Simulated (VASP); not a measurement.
# Eu (Fm-3m) in VASP: further runs

Eu is run at these levels: PBE; tasks: electric field gradients.

Program: VASP 6.6.1. These are calculated values, not measurements. Logs are shortened: lines on timing, memory, paths and dates and some standing lists are left out, and cuts for length are marked.

## Step 1: The cell of the first run

It takes space group Fm-3m (No. 225, cubic). Conventional cell: a = 5.556 Å, b = 5.556 Å, c = 5.556 Å, α = 90.00°, β = 90.00°, γ = 90.00°. Eu (site symmetry m-3m) has 12 Eu at 3.93 Å within 5.2 Å.

This isn't the form of Eu at room conditions, which is bcc.

## Step 2: Electric field gradients, PBE, collinear spin, ferromagnetic start (42.87 Å³/atom)

The input, INCAR:

```
PREC = Accurate
ENCUT = 520
EDIFF = 1E-8
ISMEAR = -1
SIGMA = 0.03
LREAL = False
LASPH = True
NELM = 150
ALGO = Normal
ISIF = 2
LWAVE = False
LCHARG = False
ISPIN = 2
MAGMOM = 7
LORBIT = 11
LMAXMIX = 6
GGA = PE
LEFG = True
NBANDS = 18
```

The input, KPOINTS:

```
Automatic mesh
0
Gamma
  12 12 12
```

The input, POSCAR:

```
Eu
1.0
    0.0000000000      2.7779013153      2.7779013153
    2.7779013153      0.0000000000      2.7779013153
    2.7779013153      2.7779013153      0.0000000000
Eu
1
Direct
    0.0000000000      0.0000000000      0.0000000000
```

Potentials or basis: VASP PAW PBE potentials, release 64 (Eu).

The run is started by

```
cat potpaw_PBE.64/Eu/POTCAR > POTCAR
mpirun -np 1 vasp_std > vasp.out
```

OUTCAR:

```text
PREC = Accurate
   ENCUT = 520
   EDIFF = 1E-8
   ISMEAR = -1
   LREAL = False
   LASPH = True
   NELM = 150
   ISIF = 2
   ISPIN = 2
   LORBIT = 11
   GGA = PE

 ion  position               nearest neighbor table
   1  0.000  0.000  0.000-

  LATTYP: Found a face centered cubic cell.
 ALAT       =     5.5558026306

  Lattice vectors:

 A1 = (   0.0000000000,   2.7779013153,   2.7779013153)
 A2 = (   2.7779013153,   0.0000000000,   2.7779013153)
 A3 = (   2.7779013153,   2.7779013153,   0.0000000000)

Analysis of symmetry for initial positions (statically):
=====================================================================
 Subroutine PRICEL returns:
 Original cell was already a primitive cell.

 Routine SETGRP: Setting up the symmetry group for a
 face centered cubic supercell.

 Subroutine GETGRP returns: Found 48 space group operations
 (whereof 48 operations were pure point group operations)
 out of a pool of 48 trial point group operations.

The static configuration has the point symmetry O_h .

Analysis of symmetry for dynamics (positions and initial velocities):
=====================================================================
 Subroutine PRICEL returns:
 Original cell was already a primitive cell.

 Routine SETGRP: Setting up the symmetry group for a
 face centered cubic supercell.

 Subroutine GETGRP returns: Found 48 space group operations
 (whereof 48 operations were pure point group operations)
 out of a pool of 48 trial point group operations.

The dynamic configuration has the point symmetry O_h .

Analysis of structural, dynamic, and magnetic symmetry:
=====================================================================
 Subroutine PRICEL returns:
 Original cell was already a primitive cell.

 Routine SETGRP: Setting up the symmetry group for a
 face centered cubic supercell.

 Subroutine GETGRP returns: Found 48 space group operations
 (whereof 48 operations were pure point group operations)
 out of a pool of 48 trial point group operations.

The overall configuration has the point symmetry O_h .

 Subroutine INISYM returns: Found 48 space group operations
 (whereof 48 operations are pure point group operations),
 and found     1 'primitive' translations

[... 139 lines left out ...]

 E-fermi :   1.9872     XC(G=0):  -8.7314

 val. band max:        1.9768480044   @ k =  -0.4167   0.4167   0.1667
 cond. band min:       1.9953621442   @ k =  -0.4167   0.4167   0.1667
 fundamental gap:      0.0185141398
 Fermi energy:         1.9872438730

 spin component 1

 k-point     1 :       0.0000    0.0000    0.0000
  band No.  band energies     occupation
      1     -39.6242      1.00000
      2     -18.1984      1.00000
      3     -18.1984      1.00000
      4     -18.1983      1.00000
      5      -2.4209      1.00000
      6       1.4317      1.00000
[... 493 lines left out ...]
     17       7.3391      0.00000
     18       8.3738      0.00000

 [... further k-points ...]

 spin component 2

 k-point     1 :       0.0000    0.0000    0.0000
  band No.  band energies     occupation
      1     -36.4599      1.00000
      2     -15.8193      1.00000
      3     -15.8193      1.00000
      4     -15.8193      1.00000
      5      -1.4165      1.00000
      6       4.9173      0.00000
[... 493 lines left out ...]
     17       8.7505      0.00000
     18       9.7590      0.00000

 [... further k-points ...]

------------------------ aborting loop because EDIFF is reached ----------------------------------------

  FORCE on cell =-STRESS in cart. coord.  units (eV):
  Direction    XX          YY          ZZ          XY          YZ          ZX
  --------------------------------------------------------------------------------------
  -------------------------------------------------------------------------------------
  Total       -0.2087088     -0.2087088     -0.2087088      0.0000000      0.0000000     -0.0000000
  in kB       -7.7995726     -7.7995726     -7.7995726      0.0000000      0.0000000     -0.0000000
  external PRESSURE =      -7.7995726 kB  Pullay stress =       0.0000000 kB

 VOLUME and BASIS-vectors are now :
 -----------------------------------------------------------------------------
  energy-cutoff  :      520.00
  volume of cell :       42.87
      direct lattice vectors                 reciprocal lattice vectors
     0.000000000  2.777901315  2.777901315    -0.179991995  0.179991995  0.179991995
     2.777901315  0.000000000  2.777901315     0.179991995 -0.179991995  0.179991995
     2.777901315  2.777901315  0.000000000     0.179991995  0.179991995 -0.179991995

 POSITION                                       TOTAL-FORCE (eV/Angst)
 -----------------------------------------------------------------------------------
      0.00000      0.00000      0.00000        -0.000000      0.000000     -0.000000
 -----------------------------------------------------------------------------------
    total drift:                               -0.000000     -0.000000      0.000000

  FREE ENERGIE OF THE ION-ELECTRON SYSTEM (eV)
  ---------------------------------------------------
  free  energy   TOTEN  =       -11.4607685672 eV

  energy  without entropy=      -11.4562043064  energy(sigma->0) =      -11.45848644

 Electric field gradients (V/A^2)
---------------------------------------------------------------------
 ion       V_xx      V_yy      V_zz      V_xy      V_xz      V_yz
---------------------------------------------------------------------
   1       0.000     0.000     0.000    -0.001    -0.001    -0.001
---------------------------------------------------------------------

 Electric field gradients after diagonalization (V/A^2)
 (convention: |V_zz| > |V_xx| > |V_yy|)
----------------------------------------------------------------------
 ion       V_xx      V_yy      V_zz     asymmetry (V_yy - V_xx)/ V_zz
----------------------------------------------------------------------
   1       0.001     0.001    -0.002       0.000
----------------------------------------------------------------------

           NMR quadrupolar parameters

 Cq : quadrupolar parameter    Cq=e*Q*V_zz/h
 eta: asymmetry parameters     (V_yy - V_xx)/ V_zz
 Q  : nuclear electric quadrupole moment in mb (millibarn)
----------------------------------------------------------------------
 ion       Cq(MHz)       eta       Q (mb)
----------------------------------------------------------------------
   1      -0.000       0.000       1.000
----------------------------------------------------------------------

 total charge

# of ion       s       p       d       f       tot
--------------------------------------------------
    1        2.082   5.708   0.308   6.638  14.736

 magnetization (x)

# of ion       s       p       d       f       tot
--------------------------------------------------
    1        0.000  -0.087   0.191   6.636   6.740
```

OSZICAR:

```text
N       E                     dE             d eps       ncg     rms          rms(c)
DAV:   1     0.104930812529E+03    0.10493E+03   -0.66332E+03  6482   0.415E+03
DAV:   2     0.786605163589E+01   -0.97065E+02   -0.86361E+02  6544   0.275E+02
[... 15 lines left out ...]
DAV:  18    -0.114607686722E+02   -0.14539E-06   -0.13765E-07  8802   0.477E-03    0.494E-03
DAV:  19    -0.114607686484E+02    0.23766E-07   -0.10452E-07  7226   0.565E-03    0.182E-03
DAV:  20    -0.114607686029E+02    0.45521E-07   -0.19700E-08  6504   0.272E-03    0.833E-04
DAV:  21    -0.114607685821E+02    0.20808E-07   -0.63719E-09  4930   0.965E-04    0.439E-04
DAV:  22    -0.114607685657E+02    0.16371E-07   -0.15794E-09  3286   0.555E-04    0.272E-04
DAV:  23    -0.114607685672E+02   -0.14734E-08   -0.69424E-10  3348   0.494E-04
   1 F= -.11460769E+02 E0= -.11458486E+02  d E =-.456426E-02  mag=     7.5519
```

stdout:

```text
POSCAR found type information on POSCAR Eu
 POSCAR found :  1 types and       1 ions
 scaLAPACK will be used
 LDA part: xc-table for (Slater+PW92), standard interpolation
 POSCAR, INCAR and KPOINTS ok, starting setup
 FFT: planning ... GRIDC
 FFT: planning ... GRID_SOFT
 FFT: planning ... GRID
 WAVECAR not read
 entering main loop
ion   1
```

It took 1.8 min on 1 thread of Intel Xeon Platinum 8559C (Emerald Rapids), shared host; peak memory 0.26 GiB.

What came out:

```yaml
Free_energy: -11.4608 eV
Pressure: -0.8 GPa
Net_moment: 7.55 μB per cell
Site_moments: Eu +6.74 μB
Largest_electric_field_gradient_by_atom: under 0.05 V/Å² on every atom
Valence_electrons_inside_the_program's_atomic_spheres: Eu 14.74
```

Caveat: spin-orbit coupling is left out, which moves the levels of the heavy elements; semilocal functionals describe open f shells poorly, which spoils levels, moments and volumes. The state reached can hang on the start; a lower one may exist.

## Step 3: Electric field gradients, PBE, collinear spin, ferromagnetic start (42.87 Å³/atom)

The input, INCAR:

```
SYSTEM = Eu
  ALGO = Normal
  EDIFF = 1E-8
  ENCUT = 520
  GGA = PE
  ISIF = 2
  ISMEAR = -1
  ISPIN = 2
  LASPH = .TRUE.
  LCHARG = .FALSE.
  LEFG = .TRUE.
  LMAXMIX = 6
  LORBIT = 11
  LREAL = .FALSE.
  LWAVE = .FALSE.
  MAGMOM = 7
  NBANDS = 18
  NELM = 150
  PREC = Accurate
  SIGMA = 0.03
```

The input, KPOINTS:

```
k-points
0
G
  12 12 12
  0 0 0
```

POSCAR is that of step 2.

Potentials or basis: VASP PAW PBE potentials, release 64 (Eu).

The run is started by

```
cat potpaw_PBE.64/Eu/POTCAR > POTCAR
mpirun -np 1 vasp_std > vasp.out
```

OUTCAR:

```text
SYSTEM = Eu
   EDIFF = 1E-8
   ENCUT = 520
   GGA = PE
   ISIF = 2
   ISMEAR = -1
   ISPIN = 2
   LASPH = .TRUE.
   LORBIT = 11
   LREAL = .FALSE.
   NELM = 150
   PREC = Accurate

 ion  position               nearest neighbor table
   1  0.000  0.000  0.000-

  LATTYP: Found a face centered cubic cell.
 ALAT       =     5.5558026306

  Lattice vectors:

 A1 = (   0.0000000000,   2.7779013153,   2.7779013153)
 A2 = (   2.7779013153,   0.0000000000,   2.7779013153)
 A3 = (   2.7779013153,   2.7779013153,   0.0000000000)

Analysis of symmetry for initial positions (statically):
=====================================================================
 Subroutine PRICEL returns:
 Original cell was already a primitive cell.

 Routine SETGRP: Setting up the symmetry group for a
 face centered cubic supercell.

 Subroutine GETGRP returns: Found 48 space group operations
 (whereof 48 operations were pure point group operations)
 out of a pool of 48 trial point group operations.

The static configuration has the point symmetry O_h .

Analysis of symmetry for dynamics (positions and initial velocities):
=====================================================================
 Subroutine PRICEL returns:
 Original cell was already a primitive cell.

 Routine SETGRP: Setting up the symmetry group for a
 face centered cubic supercell.

 Subroutine GETGRP returns: Found 48 space group operations
 (whereof 48 operations were pure point group operations)
 out of a pool of 48 trial point group operations.

The dynamic configuration has the point symmetry O_h .
[... 680 lines left out ...]
      3     -15.8193      1.00000
      4     -15.8193      1.00000
      5      -1.4165      1.00000
      6       4.9173      0.00000
[... 493 lines left out ...]
     17       8.7505      0.00000
     18       9.7590      0.00000

 [... further k-points ...]

------------------------ aborting loop because EDIFF is reached ----------------------------------------

  FORCE on cell =-STRESS in cart. coord.  units (eV):
  Direction    XX          YY          ZZ          XY          YZ          ZX
  --------------------------------------------------------------------------------------
  -------------------------------------------------------------------------------------
  Total       -0.2087088     -0.2087088     -0.2087088      0.0000000      0.0000000     -0.0000000
  in kB       -7.7995726     -7.7995726     -7.7995726      0.0000000      0.0000000     -0.0000000
  external PRESSURE =      -7.7995726 kB  Pullay stress =       0.0000000 kB

 VOLUME and BASIS-vectors are now :
 -----------------------------------------------------------------------------
  energy-cutoff  :      520.00
  volume of cell :       42.87
      direct lattice vectors                 reciprocal lattice vectors
     0.000000000  2.777901315  2.777901315    -0.179991995  0.179991995  0.179991995
     2.777901315  0.000000000  2.777901315     0.179991995 -0.179991995  0.179991995
     2.777901315  2.777901315  0.000000000     0.179991995  0.179991995 -0.179991995

 POSITION                                       TOTAL-FORCE (eV/Angst)
 -----------------------------------------------------------------------------------
      0.00000      0.00000      0.00000        -0.000000      0.000000     -0.000000
 -----------------------------------------------------------------------------------
    total drift:                               -0.000000     -0.000000      0.000000

  FREE ENERGIE OF THE ION-ELECTRON SYSTEM (eV)
  ---------------------------------------------------
  free  energy   TOTEN  =       -11.4607685672 eV

  energy  without entropy=      -11.4562043064  energy(sigma->0) =      -11.45848644

 Electric field gradients (V/A^2)
---------------------------------------------------------------------
 ion       V_xx      V_yy      V_zz      V_xy      V_xz      V_yz
---------------------------------------------------------------------
   1       0.000     0.000     0.000    -0.001    -0.001    -0.001
---------------------------------------------------------------------

 Electric field gradients after diagonalization (V/A^2)
 (convention: |V_zz| > |V_xx| > |V_yy|)
----------------------------------------------------------------------
 ion       V_xx      V_yy      V_zz     asymmetry (V_yy - V_xx)/ V_zz
----------------------------------------------------------------------
   1       0.001     0.001    -0.002       0.000
----------------------------------------------------------------------

           NMR quadrupolar parameters

 Cq : quadrupolar parameter    Cq=e*Q*V_zz/h
 eta: asymmetry parameters     (V_yy - V_xx)/ V_zz
 Q  : nuclear electric quadrupole moment in mb (millibarn)
----------------------------------------------------------------------
 ion       Cq(MHz)       eta       Q (mb)
----------------------------------------------------------------------
   1      -0.000       0.000       1.000
----------------------------------------------------------------------

 total charge

# of ion       s       p       d       f       tot
--------------------------------------------------
    1        2.082   5.708   0.308   6.638  14.736

 magnetization (x)

# of ion       s       p       d       f       tot
--------------------------------------------------
    1        0.000  -0.087   0.191   6.636   6.740
```

Wall time 1.8 min (1 thread of Intel Xeon Platinum 8559C (Emerald Rapids), shared host); peak memory 0.25 GiB.

What came out:

```yaml
Free_energy: -11.4608 eV
Pressure: -0.8 GPa
Net_moment: 7.55 μB per cell
Site_moments: Eu +6.74 μB
Largest_electric_field_gradient_by_atom: under 0.05 V/Å² on every atom
Valence_electrons_inside_the_program's_atomic_spheres: Eu 14.74
```

Caveat: spin-orbit coupling is left out, which moves the levels of the heavy elements; semilocal functionals describe open f shells poorly, which spoils levels, moments and volumes.
